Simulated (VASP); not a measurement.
# MgS (Fm-3m) in VASP: single point with PBE

Aim: the single point of MgS with PBE.

All numbers are computed with VASP 6.6.1; they aren't measurements. Logs are shortened: lines on timing, memory, paths and dates and some standing lists are left out, and cuts for length are marked.

## (1) The cell of the first run

It takes space group Fm-3m (No. 225, cubic). Conventional cell: a = 5.230 Å, b = 5.230 Å, c = 5.230 Å, α = 90.00°, β = 90.00°, γ = 90.00°. Within 3.4 Å of Mg (site symmetry m-3m) lie 6 S at 2.61 Å. Within 3.4 Å of S (site symmetry m-3m) lie 6 Mg at 2.61 Å.

## (2) Single point, PBE

Input file INCAR:

```
PREC = Accurate
ENCUT = 600
EDIFF = 1E-6
ISMEAR = 0
SIGMA = 0.1
LREAL = F
LASPH = T
NELM = 120
ALGO = Normal
ISIF = 2
LWAVE = F
LCHARG = F
GGA = PE
NBANDS = 16
GGA_COMPAT = F
```

Input file KPOINTS:

```
regular mesh
0
Gamma
  6 6 4
```

Input file POSCAR:

```
MgS
1.0
    3.6978695164      0.0000000000      0.0000000000
    0.0000000000      3.6978695164      0.0000000000
    0.0000000000      0.0000000000      5.2295772139
Mg S
2 2
Direct
    0.0000000000      0.0000000000      0.0000000000
    0.5000000000      0.5000000000      0.5000000000
    0.5000000000      0.5000000000      0.0000000000
    0.0000000000      0.0000000000      0.5000000000
```

Potentials or basis: VASP PAW PBE potentials, release 64 (Mg, S).

The run is started by

```console
> cat potpaw_PBE.64/Mg/POTCAR potpaw_PBE.64/S/POTCAR > POTCAR
> mpirun -np 1 vasp_std > vasp.out
```

OUTCAR:

```text
PREC = Accurate
   ENCUT = 600
   EDIFF = 1E-6
   ISMEAR = 0
   LREAL = F
   LASPH = T
   NELM = 120
   ISIF = 2
   GGA = PE

 ion  position               nearest neighbor table
   1  0.000  0.000  0.000-   4 2.61   4 2.61   3 2.61   3 2.61   3 2.61   3 2.61
   2  0.500  0.500  0.500-   3 2.61   3 2.61   4 2.61   4 2.61   4 2.61   4 2.61
   3  0.500  0.500  0.000-   2 2.61   2 2.61   1 2.61   1 2.61   1 2.61   1 2.61
   4  0.000  0.000  0.500-   1 2.61   1 2.61   2 2.61   2 2.61   2 2.61   2 2.61

  LATTYP: Found a simple tetragonal cell.
 ALAT       =     3.6978695164
 C/A-ratio  =     1.4142135602

  Lattice vectors:

 A1 = (   3.6978695164,   0.0000000000,   0.0000000000)
 A2 = (   0.0000000000,   3.6978695164,   0.0000000000)
 A3 = (   0.0000000000,   0.0000000000,   5.2295772139)

Analysis of symmetry for initial positions (statically):
=====================================================================
 Subroutine PRICEL returns following result:

  LATTYP: Found a face centered cubic cell.
 ALAT       =     5.2295772179

  Lattice vectors:

 A1 = (  -1.8489347582,  -1.8489347582,  -2.6147886069)
 A2 = (   1.8489347582,  -1.8489347582,  -2.6147886069)
 A3 = (   0.0000000000,  -3.6978695164,   0.0000000000)

   2 primitive cells build up your supercell.

 Routine SETGRP: Setting up the symmetry group for a
 simple tetragonal supercell.

 Subroutine GETGRP returns: Found 16 space group operations
 (whereof 16 operations were pure point group operations)
 out of a pool of 16 trial point group operations.

The static configuration has the point symmetry D_4h.

Analysis of symmetry for dynamics (positions and initial velocities):
=====================================================================
 Subroutine PRICEL returns following result:

  LATTYP: Found a face centered cubic cell.
 ALAT       =     5.2295772179

  Lattice vectors:

 A1 = (  -1.8489347582,  -1.8489347582,  -2.6147886069)
 A2 = (   1.8489347582,  -1.8489347582,  -2.6147886069)
 A3 = (   0.0000000000,  -3.6978695164,   0.0000000000)

   2 primitive cells build up your supercell.

 Routine SETGRP: Setting up the symmetry group for a
 simple tetragonal supercell.

 Subroutine GETGRP returns: Found 16 space group operations
 (whereof 16 operations were pure point group operations)
 out of a pool of 16 trial point group operations.

The dynamic configuration has the point symmetry D_4h.

 Subroutine INISYM returns: Found 16 space group operations
 (whereof 16 operations are pure point group operations),
 and found     2 'primitive' translations

----------------------------------------------------------------------------------------

                                     Primitive cell

  volume of cell :      35.7552

  direct lattice vectors                    reciprocal lattice vectors
    -1.848934758 -1.848934758 -2.614788607    -0.270425983  0.000000000 -0.191220047
     1.848934758 -1.848934758 -2.614788607     0.270425983  0.000000000 -0.191220047
     0.000000000 -3.697869516  0.000000000     0.000000000 -0.270425983  0.191220047

  length of vectors
     3.697869514  3.697869514  3.697869516     0.331202836  0.331202836  0.331202836

  position of ions in fractional coordinates (direct lattice)
     0.000000000  0.000000000  0.000000000
     0.500000000  0.500000000  0.500000000

  ion indices of the primitive-cell ions
   primitive index   ion index
                 1           1
                 2           4

----------------------------------------------------------------------------------------

 KPOINTS: regular mesh

Automatic generation of k-mesh.
 Grid dimensions read from file:
 generate k-points for:    6    6    4

 Generating k-lattice:

  Cartesian coordinates                     Fractional coordinates (reciprocal lattice)
     0.045070997  0.000000000  0.000000000     0.166666667  0.000000000  0.000000000
     0.000000000  0.045070997  0.000000000     0.000000000  0.166666667  0.000000000
     0.000000000  0.000000000  0.047805012     0.000000000  0.000000000  0.250000000

  Length of vectors
     0.045070997  0.045070997  0.047805012

  Shift w.r.t. Gamma in fractional coordinates (k-lattice)
     0.000000000  0.000000000  0.000000000

 Subroutine IBZKPT returns following result:
 ===========================================

 Found     30 irreducible k-points:

 Following reciprocal coordinates:
            Coordinates               Weight
  0.000000  0.000000  0.000000      1.000000
  0.166667  0.000000  0.000000      4.000000
  0.333333  0.000000  0.000000      4.000000
  0.500000  0.000000  0.000000      2.000000
  0.166667  0.166667  0.000000      4.000000
  0.333333  0.166667  0.000000      8.000000
[... 16 lines left out ...]
  0.333333  0.000000  0.500000      4.000000
  0.500000  0.000000  0.500000      2.000000
 [... further k-points ...]
   k-points           NKPTS =     30   k-points in BZ     NKDIM =     30   number of bands    NBANDS=     16
   number of dos      NEDOS =    301   number of ions     NIONS =      4
   total plane-waves  NPLWV =  37800
   dimension x,y,z NGX =    30 NGY =   30 NGZ =   42
   dimension x,y,z NGXF=    60 NGYF=   60 NGZF=   84
   ions per type =               2   2
   NGX,Y,Z   is equivalent  to a cutoff of  13.49, 13.49, 13.35 a.u.
   NGXF,Y,Z  is equivalent  to a cutoff of  26.97, 26.97, 26.70 a.u.
 SYSTEM =  unknown system
   PREC   = accura    normal or accurate (medium, high low for compatibility)
   ISTART =      0    job   : 0-new  1-cont  2-samecut
   ICHARG =      2    charge: 1-file 2-atom 10-const
   ISPIN  =      1    spin polarized calculation?
   LNONCOLLINEAR =      F non collinear calculations
   LSORBIT =      F    spin-orbit coupling
   LASPH  =      T    aspherical Exc in radial PAW
   ENCUT  =  600.0 eV  44.10 Ry    6.64 a.u.   7.39  7.39 10.44*2*pi/ulx,y,z
   NELM   =    120;   NELMIN=  2; NELMDL= -5     # of ELM steps
   EDIFF  = 0.1E-05   stopping-criterion for ELM
   LREAL  =      F    real-space projection
   EDIFFG = 0.1E-04   stopping-criterion for IOM
   NSW    =      0    number of steps for IOM
   IBRION =     -1    ionic relax: 0-MD 1-quasi-New 2-CG
   NFREE  =      0    steps in history (QN), initial steepest desc. (CG)
   ISIF   =      2    stress and relaxation
   ISYM   =      2    0-nonsym 1-usesym 2-fastsym
   POTIM  = 0.5000    time-step for ionic-motion
   TEBEG  =    0.0;   TEEND  =   0.0 temperature during run
   PSTRESS=    0.0 pullay stress
   NELECT =      16.0000    total number of electrons
   NUPDOWN=      -1.0000    fix difference up-down
   EMIN   =  10.00;   EMAX   =-10.00  energy-range for DOS
   EFERMI =   0.00;   METHOD = LEGACY
   ISMEAR =     0;   SIGMA  =   0.10  broadening in eV -4-tet -1-fermi 0-gaus
   EFERMI_NEDOS =   21; number of points for ismear=-14 and -15
   IALGO  =     38    algorithm
   IMIX   =      4    mixing-type and parameters
     AMIX     =   0.40;   BMIX     =  1.00
     AMIX_MAG =   1.60;   BMIX_MAG =  1.00
  volume/ion in A,a.u.               =      17.88       120.64
  Fermi-wavevector in a.u.,A,eV,Ry     =   0.993859  1.878122 13.439241  0.987756
  Thomas-Fermi vector in A             =   2.125770
   LORBIT       =      0    0 simple, 1 ext, 2 COOP (PROOUT), +10 PAW based schemes
   GGA     = PE    functional components
   LHFCALC =     F    Hartree Fock is set to
   AEXX    =    0.0000 exact exchange contribution
   IVDW    =     0    specifies the selected vdW correction
   LEPSILON=     F    determine dielectric tensor
   LRPA    =     F    only Hartree local field effects (RPA)
 non-spin polarized calculation
 Gauss-broadening in eV      SIGMA  =   0.10
  energy-cutoff  :      600.00
  volume of cell :       71.51
 maximum number of plane-waves:      2429
 NGX is ok and might be reduce to    30

 number of electron      16.0000002 magnetization

 Free energy of the ion-electron system (eV)
  ---------------------------------------------------
  ext. energy  EPLUGINS =         0.00000000
  ---------------------------------------------------
  free energy    TOTEN  =       -17.00510276 eV

  energy without entropy =      -17.00510276  energy(sigma->0) =      -17.00510276

 E-fermi :   4.0623     XC(G=0):  -9.6259

 val. band max:        3.5920364690   @ k =   0.0000   0.0000   0.0000
 cond. band min:       6.3338496763   @ k =   0.5000   0.5000   0.0000
 fundamental gap:      2.7418132073
 Fermi energy:         4.0622719213

 k-point     1 :       0.0000    0.0000    0.0000
  band No.  band energies     occupation
      1      -8.9896      2.00000
      2      -7.3630      2.00000
      3      -0.5224      2.00000
      4       1.9434      2.00000
      5       1.9434      2.00000
      6       3.5919      2.00000
[... 8 lines left out ...]
     15      13.9236      0.00000
     16      13.9236      0.00000

 k-point     2 :       0.1667    0.0000    0.0000
  band No.  band energies     occupation
      1      -8.8155      2.00000
      2      -7.3507      2.00000
      3      -0.3010      2.00000
      4       1.0731      2.00000
      5       2.0888      2.00000
      6       2.4994      2.00000
[... 8 lines left out ...]
     15      12.7064      0.00000
     16      13.7067      0.00000

 k-point     3 :       0.3333    0.0000    0.0000
  band No.  band energies     occupation
      1      -8.3515      2.00000
      2      -7.4298      2.00000
      3       0.0288      2.00000
      4       0.3396      2.00000
      5       0.9147      2.00000
      6       2.4116      2.00000
[... 8 lines left out ...]
     15      12.4442      0.00000
     16      12.7126      0.00000
[... 362 lines left out ...]
 k-point    23 :       0.3333    0.0000    0.5000
  band No.  band energies     occupation
      1      -7.8775      2.00000
      2      -7.8775      2.00000
      3      -0.6443      2.00000
      4      -0.6443      2.00000
      5       2.8437      2.00000
      6       2.8437      2.00000
[... 8 lines left out ...]
     15      13.0834      0.00000
     16      13.0834      0.00000

 k-point    24 :       0.5000    0.0000    0.5000
  band No.  band energies     occupation
      1      -7.7224      2.00000
      2      -7.7224      2.00000
      3      -1.1575      2.00000
      4      -1.1575      2.00000
      5       3.0199      2.00000
      6       3.0199      2.00000
[... 8 lines left out ...]
     15      13.5394      0.00000
     16      13.5394      0.00000

 [... further k-points ...]

------------------------ aborting loop because EDIFF is reached ----------------------------------------

  FORCE on cell =-STRESS in cart. coord.  units (eV):
  Direction    XX          YY          ZZ          XY          YZ          ZX
  --------------------------------------------------------------------------------------
  -------------------------------------------------------------------------------------
  Total       -0.1091029     -0.1091029     -0.1267282      0.0000000      0.0000000      0.0000000
  in kB       -2.4444284     -2.4444284     -2.8393178      0.0000000      0.0000000      0.0000000
  external PRESSURE =      -2.5760582 kB  Pullay stress =       0.0000000 kB

 VOLUME and BASIS-vectors are now :
 -----------------------------------------------------------------------------
  energy-cutoff  :      600.00
  volume of cell :       71.51
      direct lattice vectors                 reciprocal lattice vectors
     3.697869516  0.000000000  0.000000000     0.270425983  0.000000000  0.000000000
     0.000000000  3.697869516  0.000000000     0.000000000  0.270425983  0.000000000
     0.000000000  0.000000000  5.229577214     0.000000000  0.000000000  0.191220047

 POSITION                                       TOTAL-FORCE (eV/Angst)
 -----------------------------------------------------------------------------------
      0.00000      0.00000      0.00000        -0.000000     -0.000000     -0.000000
      1.84893      1.84893      2.61479         0.000000      0.000000      0.000000
      1.84893      1.84893      0.00000        -0.000000     -0.000000     -0.000000
      0.00000      0.00000      2.61479        -0.000000     -0.000000     -0.000000
 -----------------------------------------------------------------------------------
    total drift:                                0.000000      0.000000      0.000000

  FREE ENERGIE OF THE ION-ELECTRON SYSTEM (eV)
  ---------------------------------------------------
  free  energy   TOTEN  =       -17.0051027593 eV

  energy  without entropy=      -17.0051027593  energy(sigma->0) =      -17.00510276
```

Wall time 37 s (1 thread of Intel Xeon 8481C, shared host); peak memory 0.2 GiB.

Results:

* Free energy: -17.0051 eV
* Pressure: -0.3 GPa
* Band gap on the k mesh: 2.74 eV

Levels at points of the mesh, in eV from the valence-band top:
```tsv
k point	band 5	band 6	band 7	band 8	band 9	band 10	band 11	band 12
(0.00, 0.00, 0.00)	-1.65	0.00	0.00	0.00	2.74	3.59	4.44	7.96
(0.50, 0.00, 0.00)	-2.28	-2.28	-0.61	-0.61	5.66	5.66	7.47	7.47
(0.50, 0.50, 0.00)	-1.65	-1.65	-1.65	-1.65	2.74	2.74	4.44	4.44
(0.00, 0.00, 0.50)	-0.95	-0.95	-0.95	-0.95	4.94	4.94	5.66	5.66
(0.50, 0.00, 0.50)	-0.57	-0.57	-0.57	-0.57	4.53	4.53	6.89	6.89
(0.50, 0.50, 0.50)	-3.16	-3.16	-2.32	-2.32	5.19	5.19	7.93	7.93
```

A k mesh can miss the band edges.
